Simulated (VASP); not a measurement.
Write the native input for VASP 6.6.1 that does the following.

* Task: single point
* Functional: PBE
* Potentials or basis: VASP PAW PBE potentials, release 64 (Sb, Bi_d, S)
* Cutoff: 500 eV
* k mesh: 6 × 6 × 2
* Occupations: gaussian, width 0.1 eV
* Spin: no spin polarisation
* Dipole correction: no
* Further INCAR settings: ALGO = Normal; EDIFF = 1e-06; NBANDS = 31

The structure of BiSbS4 lies in POSCAR:

```
BiSbS4
1.0
    3.8671956002      0.0000000000      0.0000000000
   -1.9335978001      3.3490896311      0.0000000000
    0.0000000000      0.0000000000     13.5361471797
Sb Bi S
1 1 4
Direct
    0.0000000000      0.0000000000      0.0000000000
    0.0000000000      0.0000000000      0.5000000000
    0.3333333333      0.6666666667      0.8915659051
    0.3333333333      0.6666666667      0.3821366988
    0.6666666667      0.3333333333      0.6178633012
    0.6666666667      0.3333333333      0.1084340949
```

The cell was generated, and may not be a known phase.

These files were run (other wordings do the same):

INCAR

```
ALGO = Normal
EDIFF = 1E-6
ENCUT = 500
GGA = PE
GGA_COMPAT = False
ISIF = 2
ISMEAR = 0
LASPH = True
LCHARG = True
LELF = True
LREAL = False
LVHAR = True
LWAVE = False
NBANDS = 31
NELM = 120
PREC = Accurate
SIGMA = 0.1
```

KPOINTS

```
k-points
0
Gamma
  6 6 2
```

Potentials or basis: VASP PAW PBE potentials, release 64 (Sb, Bi_d, S).

Command:

```sh
$ cat potpaw_PBE.64/Sb/POTCAR potpaw_PBE.64/Bi_d/POTCAR potpaw_PBE.64/S/POTCAR > POTCAR
$ mpirun -np 1 vasp_std > vasp.out
```

Results of the run:

| Quantity | Value |
| --- | --- |
| Pressure | -0.2 GPa |
| Largest force | 0.235 eV/Å |
| Band gap on the k mesh | zero (bands 22 and 23 overlap by 0.90 eV) |

Caveat: spin-orbit coupling is left out, which moves the levels of the heavy elements; this functional lacks dispersion, which binds layers or chains, so the pressure and a relaxed spacing across them are unreliable.

Wall time 82 s on 1 thread of Intel Xeon 8481C (shared host), peak memory 0.3 GiB.
